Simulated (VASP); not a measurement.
# Sn (Im-3m) in VASP: relaxation of cell and atoms with PBEsol

Aim: the relaxation of cell and atoms of Sn with PBEsol.

Program: VASP 6.6.1. These are calculated values, not measurements. Logs are shortened: lines on timing, memory, paths and dates and some standing lists are left out, and cuts for length are marked.

## (1) The cell of the first run

It takes space group Im-3m (No. 229, cubic). The conventional cell has a = 2.990 Å, b = 2.990 Å, c = 2.990 Å, α = 90.00°, β = 90.00°, γ = 90.00°. Sn (site symmetry m-3m) has 14 Sn at 2.59 to 2.99 Å within 3.4 Å.

This isn't the form of Sn at room conditions, which is tetragonal (white tin).

## (2) Relaxation of cell and atoms, PBEsol, target pressure 190 GPa, at which the enthalpy is minimised

Contents of INCAR:

```
PREC = Accurate
ENCUT = 500
EDIFF = 1E-7
ISMEAR = 0
SIGMA = 0.3
LREAL = F
LASPH = T
NELM = 120
ALGO = Normal
ISIF = 3
LWAVE = F
LCHARG = F
GGA = PS
IBRION = 2
NSW = 100
EDIFFG = -0.002
PSTRESS = 1900.0
GGA_COMPAT = F
NELMIN = 4
```

Contents of KPOINTS:

```
regular mesh
0
Gamma
  20 20 20
```

Contents of POSCAR:

```
Sn
1.0
   -1.4949667619      1.4949667619      1.4949667619
    1.4949667619     -1.4949667619      1.4949667619
    1.4949667619      1.4949667619     -1.4949667619
Sn
1
Direct
    0.0000000000      0.0000000000      0.0000000000
```

Potentials or basis: VASP PAW PBE potentials, release 64 (Sn_d).

Command:

```sh
$ cat potpaw_PBE.64/Sn_d/POTCAR > POTCAR
$ mpirun -np 1 vasp_std > vasp.out
```

OUTCAR:

```text
PREC = Accurate
   ENCUT = 500
   EDIFF = 1E-7
   ISMEAR = 0
   LREAL = F
   LASPH = T
   NELM = 120
   ISIF = 3
   GGA = PS
   IBRION = 2
   NSW = 100
   EDIFFG = -0.002
   PSTRESS = 1900.0
   NELMIN = 4

 ion  position               nearest neighbor table
   1  0.000  0.000  0.000-

  LATTYP: Found a body centered cubic cell.
 ALAT       =     2.9899335238

  Lattice vectors:

 A1 = (  -1.4949667619,   1.4949667619,   1.4949667619)
 A2 = (   1.4949667619,  -1.4949667619,   1.4949667619)
 A3 = (   1.4949667619,   1.4949667619,  -1.4949667619)

Analysis of symmetry for initial positions (statically):
=====================================================================
 Subroutine PRICEL returns:
 Original cell was already a primitive cell.

 Routine SETGRP: Setting up the symmetry group for a
 body centered cubic supercell.

 Subroutine GETGRP returns: Found 48 space group operations
 (whereof 48 operations were pure point group operations)
 out of a pool of 48 trial point group operations.

The static configuration has the point symmetry O_h .

Analysis of symmetry for dynamics (positions and initial velocities):
=====================================================================
 Subroutine PRICEL returns:
 Original cell was already a primitive cell.

 Routine SETGRP: Setting up the symmetry group for a
 body centered cubic supercell.

 Subroutine GETGRP returns: Found 48 space group operations
 (whereof 48 operations were pure point group operations)
 out of a pool of 48 trial point group operations.

The dynamic configuration has the point symmetry O_h .

 Subroutine INISYM returns: Found 48 space group operations
 (whereof 48 operations are pure point group operations),
 and found     1 'primitive' translations

----------------------------------------------------------------------------------------

                                     Primitive cell

  volume of cell :      13.3646

  direct lattice vectors                    reciprocal lattice vectors
    -1.494966762  1.494966762  1.494966762     0.000000000  0.334455596  0.334455596
     1.494966762 -1.494966762  1.494966762     0.334455596  0.000000000  0.334455596
     1.494966762  1.494966762 -1.494966762     0.334455596  0.334455596  0.000000000

  length of vectors
     2.589358387  2.589358387  2.589358387     0.472991640  0.472991640  0.472991640

  position of ions in fractional coordinates (direct lattice)
     0.000000000  0.000000000  0.000000000

  ion indices of the primitive-cell ions
   primitive index   ion index
                 1           1

----------------------------------------------------------------------------------------

 KPOINTS: regular mesh

Automatic generation of k-mesh.
 Grid dimensions read from file:
 generate k-points for:   20   20   20

 Generating k-lattice:

  Cartesian coordinates                     Fractional coordinates (reciprocal lattice)
     0.000000000  0.016722780  0.016722780     0.050000000  0.000000000  0.000000000
     0.016722780  0.000000000  0.016722780     0.000000000  0.050000000  0.000000000
     0.016722780  0.016722780  0.000000000     0.000000000  0.000000000  0.050000000

  Length of vectors
     0.023649582  0.023649582  0.023649582

  Shift w.r.t. Gamma in fractional coordinates (k-lattice)
     0.000000000  0.000000000  0.000000000

 Subroutine IBZKPT returns following result:
 ===========================================

 Found    256 irreducible k-points:

 Following reciprocal coordinates:
            Coordinates               Weight
  0.000000  0.000000  0.000000      1.000000
  0.050000  0.000000  0.000000     12.000000
  0.100000  0.000000  0.000000     12.000000
  0.150000  0.000000  0.000000     12.000000
  0.200000  0.000000  0.000000     12.000000
  0.250000  0.000000  0.000000     12.000000
[... 16 lines left out ...]
  0.200000  0.100000  0.000000     48.000000
  0.250000  0.100000  0.000000     48.000000
 [... further k-points ...]
   k-points           NKPTS =    256   k-points in BZ     NKDIM =    256   number of bands    NBANDS=     11
   number of dos      NEDOS =    301   number of ions     NIONS =      1
   total plane-waves  NPLWV =   8000
   dimension x,y,z NGX =    20 NGY =   20 NGZ =   20
   dimension x,y,z NGXF=    40 NGYF=   40 NGZF=   40
   ions per type =               1
   NGX,Y,Z   is equivalent  to a cutoff of  12.84, 12.84, 12.84 a.u.
   NGXF,Y,Z  is equivalent  to a cutoff of  25.68, 25.68, 25.68 a.u.
 SYSTEM =  unknown system
   PREC   = accura    normal or accurate (medium, high low for compatibility)
   ISTART =      0    job   : 0-new  1-cont  2-samecut
   ICHARG =      2    charge: 1-file 2-atom 10-const
   ISPIN  =      1    spin polarized calculation?
   LNONCOLLINEAR =      F non collinear calculations
   LSORBIT =      F    spin-orbit coupling
   LASPH  =      T    aspherical Exc in radial PAW
   ENCUT  =  500.0 eV  36.75 Ry    6.06 a.u.   4.72  4.72  4.72*2*pi/ulx,y,z
   NELM   =    120;   NELMIN=  4; NELMDL= -5     # of ELM steps
   EDIFF  = 0.1E-06   stopping-criterion for ELM
   LREAL  =      F    real-space projection
   EDIFFG = -.2E-02   stopping-criterion for IOM
   NSW    =    100    number of steps for IOM
   IBRION =      2    ionic relax: 0-MD 1-quasi-New 2-CG
   NFREE  =      1    steps in history (QN), initial steepest desc. (CG)
   ISIF   =      3    stress and relaxation
   ISYM   =      2    0-nonsym 1-usesym 2-fastsym
   POTIM  = 0.5000    time-step for ionic-motion
   TEBEG  =    0.0;   TEEND  =   0.0 temperature during run
   PSTRESS= 1900.0 pullay stress
   NELECT =      14.0000    total number of electrons
   NUPDOWN=      -1.0000    fix difference up-down
   EMIN   =  10.00;   EMAX   =-10.00  energy-range for DOS
   EFERMI =   0.00;   METHOD = LEGACY
   ISMEAR =     0;   SIGMA  =   0.30  broadening in eV -4-tet -1-fermi 0-gaus
   EFERMI_NEDOS =   21; number of points for ismear=-14 and -15
   IALGO  =     38    algorithm
   IMIX   =      4    mixing-type and parameters
     AMIX     =   0.40;   BMIX     =  1.00
     AMIX_MAG =   1.60;   BMIX_MAG =  1.00
  volume/ion in A,a.u.               =      13.36        90.19
  Fermi-wavevector in a.u.,A,eV,Ry     =   1.662644  3.141942 37.611749  2.764386
  Thomas-Fermi vector in A             =   2.749499
   LORBIT       =      0    0 simple, 1 ext, 2 COOP (PROOUT), +10 PAW based schemes
   GGA     = PS    functional components
   LHFCALC =     F    Hartree Fock is set to
   AEXX    =    0.0000 exact exchange contribution
   IVDW    =     0    specifies the selected vdW correction
   LEPSILON=     F    determine dielectric tensor
   LRPA    =     F    only Hartree local field effects (RPA)
 conjugate gradient relaxation of ions
 non-spin polarized calculation
 Gauss-broadening in eV      SIGMA  =   0.30
  energy-cutoff  :      500.00
  volume of cell :       13.36
 maximum number of plane-waves:       370
   NGX =  9   NGY =  9   NGZ =  9

--------------------------------------- Ionic step        1  -------------------------------------------

 number of electron      13.9999995 magnetization

 Free energy of the ion-electron system (eV)
  ---------------------------------------------------
  ext. energy  EPLUGINS =         0.00000000
  ---------------------------------------------------
  free energy    TOTEN  =        -0.27145038 eV

  energy without entropy =       -0.25618122  energy(sigma->0) =       -0.26381580

------------------------ aborting loop because EDIFF is reached ----------------------------------------

  FORCE on cell =-STRESS in cart. coord.  units (eV):
  Direction    XX          YY          ZZ          XY          YZ          ZX
  --------------------------------------------------------------------------------------
  -------------------------------------------------------------------------------------
  Total       15.8971360     15.8971360     15.8971360     -0.0000000     -0.0000000      0.0000000
  in kB     1905.7892401   1905.7892401   1905.7892401     -0.0000000     -0.0000000      0.0000000
  external PRESSURE =       5.7892401 kB  Pullay stress =    1900.0000000 kB
[... 59 lines left out ...]
  enthalpy is  TOTEN    =        15.5785724270 eV   P V=       15.9598716930

--------------------------------------- Ionic step        3  -------------------------------------------

 number of electron      13.9999995 magnetization

 Free energy of the ion-electron system (eV)
  ---------------------------------------------------
  ext. energy  EPLUGINS =         0.00000000
  ---------------------------------------------------
  free energy    TOTEN  =        -0.28368796 eV

  energy without entropy =       -0.26841231  energy(sigma->0) =       -0.27605013

 E-fermi :  20.3938     XC(G=0): -14.3203

 val. band max:       20.3765698361   @ k =  -0.3500   0.4000   0.3000
 cond. band min:      20.4291501970   @ k =   0.3500   0.2000   0.0000
 fundamental gap:      0.0525803609
 Fermi energy:        20.3938139325

 k-point     1 :       0.0000    0.0000    0.0000
  band No.  band energies     occupation
      1      -2.9289      2.00000
      2      -2.9289      2.00000
      3      -2.9289      2.00000
      4      -1.9928      2.00000
      5      -1.9928      2.00000
      6       1.6896      2.00000
      7      32.5872      0.00000
      8      32.5872      0.00000
      9      32.5872      0.00000
     10      37.5182      0.00000
     11      37.5182      0.00000
[... 309 lines left out ...]
 k-point    24 :       0.2500    0.1000    0.0000
  band No.  band energies     occupation
      1      -3.1767      2.00000
      2      -2.9898      2.00000
      3      -2.1487      2.00000
      4      -2.0418      2.00000
      5      -1.9354      2.00000
      6       5.6436      2.00000
      7      21.2378      0.00007
      8      26.0312      0.00000
      9      28.6857      0.00000
     10      33.1067      0.00000
     11      36.4521      0.00000

 [... further k-points ...]

------------------------ aborting loop because EDIFF is reached ----------------------------------------

  FORCE on cell =-STRESS in cart. coord.  units (eV):
  Direction    XX          YY          ZZ          XY          YZ          ZX
  --------------------------------------------------------------------------------------
  -------------------------------------------------------------------------------------
  Total       15.8619016     15.8619016     15.8619016     -0.0000000      0.0000000      0.0000000
  in kB     1900.1002373   1900.1002373   1900.1002373     -0.0000000      0.0000000      0.0000000
  external PRESSURE =       0.1002373 kB  Pullay stress =    1900.0000000 kB
[... 16 lines left out ...]
  FREE ENERGIE OF THE ION-ELECTRON SYSTEM (eV)
  ---------------------------------------------------
  free  energy   TOTEN  =        -0.2836879565 eV

  energy  without entropy=       -0.2684123059  energy(sigma->0) =       -0.27605013

  enthalpy is  TOTEN    =        15.5773769145 eV   P V=       15.8610648710

 reached required accuracy - stopping structural energy minimisation
```

Wall time 68 s (1 thread of Intel Xeon 8481C, shared host); peak memory 0.16 GiB.

Results:

```yaml
Free_energy: -0.2837 eV
Relaxed_volume: 13.37 Å³/atom
Relaxed_cell: a = 2.590 Å, b = 2.590 Å, c = 2.590 Å, α = 109.47°, β = 109.47°, γ = 109.47°
Space_group_after_relaxing_to_0.1_Å: Im-3m (No. 229)
Energy_change_on_relaxing_the_run_minimises_the_enthalpy: -12.2 meV/atom
Ionic_steps: 3
Pressure_after_relaxing: 190.0 GPa
Band_gap_on_the_k_mesh: zero (bands 7 and 8 overlap by 17.21 eV)
```

Step by step:
```tsv
step	energy change (eV)	largest force (eV/Å)	pressure (GPa)	volume (Å³)
1	0.0000	0.0000	190.58	13.36
2	-0.1098	0.0000	185.44	13.46
3	-0.0122	0.0000	190.01	13.37
```

Final structure:
```
Sn
1.0
    -1.49535    1.49535    1.49535
     1.49535   -1.49535    1.49535
     1.49535    1.49535   -1.49535
Sn
1
Direct
  0.00000 0.00000 0.00000
```

Caveat: the cell is relaxed towards a set pressure, so the run minimises the enthalpy, not the energy; so wide a smearing shifts energies and pressures; the PAW data sets were made with another functional, which shifts forces and pressure a little; spin-orbit coupling is left out, which moves the levels of the heavy elements.

The gap in the log of VASP goes by the Fermi energy; the results here count the filled bands.